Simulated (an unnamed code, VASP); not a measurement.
# One calculation of MoOs, two programs

```
Mo Os
1.0
     2.78176    0.00000    0.00000
    -1.39088    2.40907    0.00000
     0.00000    0.00000    4.50706
Mo Os
1 1
Direct
  0.66667 0.33333 0.50000
  0.33333 0.66667 0.00000
```

Alike in both runs: task relaxation of cell and atoms; functional LDA; k mesh 18 × 18 × 10; occupations methfessel-paxton of order 1, width 0.05 eV; no spin polarisation.

```csv
,VASP,unnamed code
version,VASP 6.6.1,unnamed code
potentials or method,"VASP PAW LDA potentials, release 64 (Mo_sv, Os_sv_GW), cutoff 560 eV","plane waves, PAW"
valence electrons in the cell,30,30
```

The unnamed code gave:

- relaxed volume (Å³/atom): 14.34
- relaxed length of the cell vector where the two differ most in proportion (Å): 2.738

Problem. Estimate VASP's values.

Solution. Relaxed volume (Å³/atom): 14.37; relaxed length of the cell vector where the two differ most in proportion (Å): 2.740.

LDA's correlation is that of Perdew and Zunger in VASP and of Perdew and Wang (1992) in the unnamed code.

Neither program's run includes spin-orbit coupling.
